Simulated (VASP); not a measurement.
A run of VASP 6.6.1:

INCAR

```
SYSTEM = FrBr
PREC     = Accurate       ! precision mode
ENCUT    = 500            ! plane-wave cutoff, eV
EDIFF    = 1E-6           ! SCF threshold, eV
ISMEAR   = 0              ! smearing method
SIGMA    = 0.05           ! smearing width, eV
LREAL    = .FALSE.        ! projectors in reciprocal space
LASPH    = .TRUE.         ! aspherical terms in the spheres
NELM     = 120            ! most SCF steps
ALGO     = Normal         ! electronic algorithm
ISIF     = 2              ! what is computed and relaxed
LWAVE    = .FALSE.        ! write WAVECAR
LCHARG   = .TRUE.         ! write CHGCAR
GGA      = PE             ! functional
LELF     = .TRUE.         ! ELF
LVHAR    = .TRUE.       
NBANDS   = 15             ! bands
GGA_COMPAT= .FALSE.
```

The input KPOINTS:

```
regular mesh
0
G
  4 4 4
  0 0 0
```

File POSCAR:

```
FrBr
1.0
    0.0000000000      4.1782790457      4.1782790457
    4.1782790457      0.0000000000      4.1782790457
    4.1782790457      4.1782790457      0.0000000000
Fr Br
1 1
Direct
    0.0000000000      0.0000000000      0.0000000000
    0.2500000000      0.2500000000      0.2500000000
```

Potentials or basis: VASP PAW PBE potentials, release 64 (Fr_sv, Br).

Run with:

```bash
$ cat potpaw_PBE.64/Fr_sv/POTCAR potpaw_PBE.64/Br/POTCAR > POTCAR
$ mpirun -np 1 vasp_std > vasp.out
```

Hardware: 1 thread of Intel(R) Xeon(R) 6975P-C (Granite Rapids) (shared host).

Q: Estimate the wall time of this run.

A: Run time: 23 s on 1 thread of Intel(R) Xeon(R) 6975P-C (Granite Rapids), with other jobs on the host, peak memory 0.33 GiB. Counts: scf iterations 14, k points 8.
